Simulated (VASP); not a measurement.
# RuC32 (a cell with a defect) in VASP: notebook, part 2 of 2

VASP 6.6.1. Earlier steps stand in the parts before.

### 3 Single point, PBE

INCAR

```
SYSTEM = RuC32
PREC     = Accurate       ! precision mode
ENCUT    = 520            ! plane-wave cutoff, eV
EDIFF    = 1E-6           ! SCF threshold, eV
ISMEAR   = 0              ! smearing method
SIGMA    = 0.01           ! smearing width, eV
LREAL    = Auto         
LASPH    = .True.         ! aspherical terms in the spheres
NELM     = 120            ! most SCF steps
ALGO     = Normal         ! electronic algorithm
ISIF     = 2              ! what is computed and relaxed
LWAVE    = .False.        ! write WAVECAR
LCHARG   = .True.         ! write CHGCAR
GGA      = PE             ! functional
LELF     = .True.         ! ELF
LVHAR    = .True.       
NBANDS   = 93             ! bands
GGA_COMPAT= .False.
```

KPOINTS

```
Automatic mesh
0
Gamma
  1 1 1
  0.25 0.25 0.25
```

POSCAR

```
RuC32
1.0
   -3.5716218700      3.5716218700      3.5716218700
    3.5716218700     -3.5716218700      3.5716218700
    3.5716218700      3.5716218700     -3.5716218700
C Ru
32 1
Direct
   -0.0217137963     -0.0246066326     -0.0239087197
   -0.0016012452      0.2523937113      0.7497051575
    0.0250774725      0.5093681795      0.5079574132
    0.0008673946      0.7536656213      0.2524560874
    0.2516096104     -0.0003642010      0.7546491734
    0.2493145262      0.2353995630      0.5495957996
    0.1954910010      0.4674164319      0.1958962843
    0.2526055584      0.7563798358      0.0001708347
    0.5007896371      0.0119030266      0.4956902696
    0.5489818785      0.2522239779      0.2478731937
    0.5009341748      0.5138749802      0.0294256651
    0.5095814876      0.7968566630      0.7595337758
    0.7582100616      0.0041318406      0.2536187561
    0.7481032331      0.2502101899      0.0010013507
    0.7484584322      0.4895853718      0.7920891693
    0.7748756788      0.7734830175      0.4996257836
    0.0056411520      0.0014488660      0.7471753772
    0.0046346228      0.2509498990      0.5096143013
   -0.0082956862      0.5026893486      0.2442665943
   -0.0012442311      0.7481224340      0.0038923553
    0.2472052761     -0.0097820967      0.5015282049
    0.1700798009      0.2299203950      0.1747198060
    0.2439969223      0.5073779607     -0.0051695341
    0.2576209281      0.7610712096      0.7558228998
    0.5101452764      0.0045652733      0.2507299586
    0.5001149540      0.2464298437     -0.0006174939
    0.5043366889      0.4554495867      0.7935094661
    0.5485576736      0.8208463947      0.5463687110
    0.7501554776      0.0038902158      0.0064255962
    0.7546397669      0.2487141568      0.7557891875
    0.7841801565      0.5108768803      0.4637382049
    0.7569798648      0.7629622576      0.2541759434
    0.4705783481      0.4706521833      0.4832932550
```

Potentials or basis: VASP PAW PBE potentials, release 64 (C, Ru_pv).

Started as:

```sh
$ cat potpaw_PBE.64/C/POTCAR potpaw_PBE.64/Ru_pv/POTCAR > POTCAR
$ mpirun -np 1 vasp_std > vasp.out
```

Wall time 72 s (1 thread of Intel Xeon 8481C, shared host); peak memory 0.31 GiB.

Results (log left out):

```yaml
Free_energy: -277.2825 eV
Pressure: 59.3 GPa
Largest_force: 0.058 eV/Å
Band_gap_on_the_k_mesh: 0.96 eV
```

Forces in eV/Å, atoms in the order of the input:
```
C   -0.022 -0.002 -0.007
C    0.007  0.011 -0.016
C   -0.008  0.014  0.012
C    0.007 -0.004  0.006
C    0.014  0.014 -0.001
C   -0.006 -0.023 -0.017
C    0.016  0.002  0.023
C    0.006 -0.009  0.002
C   -0.001 -0.021  0.004
C    0.004 -0.004  0.000
C    0.019  0.010 -0.007
C   -0.005  0.022 -0.017
C    0.004 -0.005  0.019
C    0.002  0.001 -0.002
C    0.001 -0.008  0.009
C    0.014  0.003 -0.028
C    0.007  0.014  0.027
C   -0.006 -0.015  0.019
C    0.021 -0.008 -0.013
C    0.003  0.005 -0.004
C   -0.028  0.000 -0.013
C   -0.020  0.002 -0.055
C   -0.014 -0.022  0.016
C   -0.003  0.013 -0.011
C    0.004  0.005 -0.014
C    0.001 -0.016  0.003
C    0.019  0.012  0.003
C   -0.039 -0.008  0.027
C    0.020  0.033  0.008
C   -0.031 -0.004 -0.012
C    0.022 -0.018  0.001
C   -0.017 -0.001 -0.009
Ru   0.011  0.008  0.045
```

Stress tensor (GPa, compression positive):
```
54.06  3.73 -3.16
 3.73 65.47 -9.73
-3.16 -9.73 58.35
```

Levels at points of the mesh, in eV from the valence-band top:
```
           k point  band 67  band 68  band 69  band 70  band 71  band 72  band 73  band 74  band 75  band 76
(0.25, 0.25, 0.25)    -2.60    -2.42    -1.85    -1.43     0.00     0.96     1.90     2.38     2.97     3.29
```

Caveat: the k points lie up to 1.24 Å⁻¹ apart, too coarse for converged energies, forces and pressures.

### 4 Single point, PBE

INCAR

```
  ALGO = Normal
  EDIFF = 1E-6
  ENCUT = 520
  GGA = PE
  GGA_COMPAT = False
  ISIF = 2
  ISMEAR = -1
  LASPH = True
  LCHARG = False
  LREAL = Auto
  LWAVE = False
  NBANDS = 93
  NELM = 120
  PREC = Accurate
  SIGMA = 0.01
```

KPOINTS

```
k-points
0
Gamma
  1 1 1
```

Edit POSCAR of step 3 so:

```diff
@@ -2,5 +2,5 @@
 1.0
-   -3.5716218700      3.5716218700      3.5716218700
-    3.5716218700     -3.5716218700      3.5716218700
-    3.5716218700      3.5716218700     -3.5716218700
+   -3.5716218665      3.5716218665      3.5716218665
+    3.5716218665     -3.5716218665      3.5716218665
+    3.5716218665      3.5716218665     -3.5716218665
 C Ru
```

Started as:

```sh
$ cat potpaw_PBE.64/C/POTCAR potpaw_PBE.64/Ru_pv/POTCAR > POTCAR
$ mpirun -np 1 vasp_gam > vasp.out
```

It took 61 s on 1 thread of Intel Xeon 8481C, shared host; peak memory 0.3 GiB.

The run converged. Its results:

* Free energy: -275.3926 eV
* Pressure: 61.4 GPa
* Largest force: 1.464 eV/Å
* Band gap on the k mesh: 0.76 eV

Forces in eV/Å, atoms in the order of the input:
```
C    0.669 -0.037 -0.459
C    0.220  0.089 -0.239
C    0.571  0.063 -0.150
C    0.062  0.454 -0.041
C    0.449 -0.031 -0.179
C    0.091  0.325  0.011
C   -0.729  0.080 -0.544
C    0.037  0.199  0.084
C    0.111 -0.053 -0.037
C   -0.214  0.338 -0.377
C    0.517 -0.134  0.096
C   -0.052 -0.119 -0.068
C   -0.139  0.071 -0.224
C    0.098  0.261 -0.016
C    0.271  0.185 -0.448
C   -0.064  0.390  0.275
C   -0.660 -0.780  0.262
C   -0.227 -0.365  0.470
C    1.280 -0.337  0.052
C   -0.432 -0.279  0.125
C   -0.729 -0.171  0.079
C   -0.824 -0.442  0.762
C    0.370  0.150 -0.077
C   -0.523  0.314  0.036
C    0.220 -0.141 -0.112
C    0.258 -0.905 -0.320
C    0.353 -0.509  0.076
C   -0.078 -0.103 -0.301
C   -0.648  1.148 -0.158
C   -0.646 -0.396  0.894
C   -0.910 -0.309  0.480
C    0.177  0.105  0.097
Ru   1.122  0.939 -0.050
```

Stress tensor (GPa, compression positive):
```
 61.45   2.87  -2.20
  2.87  66.34 -11.56
 -2.20 -11.56  56.36
```

Levels at points of the mesh, in eV from the valence-band top:
```csv
k point,band 68,band 69,band 70,band 71,band 72,band 73,band 74,band 75
"(0.00, 0.00, 0.00)",-1.91,-1.12,-0.84,0.00,0.76,1.88,2.26,2.97
```

Caveat: the k points lie up to 1.24 Å⁻¹ apart, too coarse for converged energies, forces and pressures.

### 5 The runs side by side

```tsv
level	k mesh	cutoff (eV)	smearing	gap on the mesh (eV)	pressure (GPa)	largest force (eV/Å)
r2SCAN	1 × 1 × 1, shifted	580	fermi-dirac 0.01 eV	1.03	55.8	0.26
PBE	1 × 1 × 1, shifted	520	gaussian 0.01 eV	0.96	59.3	0.06
PBE	1 × 1 × 1	520	fermi-dirac 0.01 eV	0.76	61.4	1.46
```

Alike in all rows: task single point; potentials or basis VASP PAW PBE potentials, release 64 (C, Ru_pv); no spin polarisation; cell as given.

Caveats: all runs use coarse meshes; the PAW data sets were made with another functional, which shifts forces and pressure a little (at least some runs).

Absolute energies hang on the potentials; compare differences alone.
